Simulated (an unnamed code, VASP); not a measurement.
# Ti2B3 in VASP and in the unnamed code

```xyz
10
Lattice="4.8456 0.0000 0.1589 0.0000 3.2148 0.0000 -0.2132 0.0000 6.4077" Properties=species:S:1:pos:R:3 pbc="T T T"
Ti    1.1629    0.0000    2.9247
Ti    1.0564    0.0000    6.1285
Ti    3.0247    1.6074    1.3824
Ti    2.9183    1.6074    4.5858
B     4.5420    0.0000    1.4317
B     4.4353    0.0000    4.6355
B     0.5544    1.6074    4.5084
B     0.6611    1.6074    1.3040
B     3.4111    0.0000    6.2065
B     3.5180    0.0000    3.0026
```

Change from the starting cell: the structure that the rattled cell fell into.

Alike in both runs: functional PBE; k mesh 4 × 6 × 4; occupations gaussian, width 0.1 eV; no spin polarisation.

The unnamed code relaxed the structure, and its values are those at the end. VASP's run is a single point on that final structure, the one shown.

|  | VASP | unnamed code |
| --- | --- | --- |
| version | VASP 6.6.1 | unnamed code |
| potentials or method | VASP PAW PBE potentials, release 64 (Ti_sv, B), cutoff 520 eV | scalar-relativistic, plane waves, PAW |
| valence electrons in the cell | 66 | 66 |

The unnamed code gave:

```
gap on the k mesh at the Fermi level (eV) : none
pressure (GPa)                            : 0.0
rms of the force components (eV/Å)        : 0.003
```

**Question.** Which values does VASP return?

**Answer.** gap on the k mesh at the Fermi level (eV): none; pressure (GPa): 0.0; rms of the force components (eV/Å): 0.007.

A gap of «none» marks a metal or a gap that the smearing closes.

Run times:

|  | VASP | unnamed code |
| --- | --- | --- |
| wall time | not given | 190 s |
| run on | 1 core | 1 thread |
| processor | Intel Xeon 6975P-C (Granite Rapids) | Intel Xeon at 2.5 GHz (Skylake/Cascade Lake) |
| launch command | `mpirun -np 1 vasp_std > vasp.out` | `dft run input.yaml --threads 1 --pin off --max-ram 2560MiB --backend cpu --events-out ev --progress --plain --runs-dir out` |

Each run was timed once on a host shared with other jobs, which can slow it. The unnamed code's time covers its whole relaxation, of 7 steps. The unnamed code was a development build.
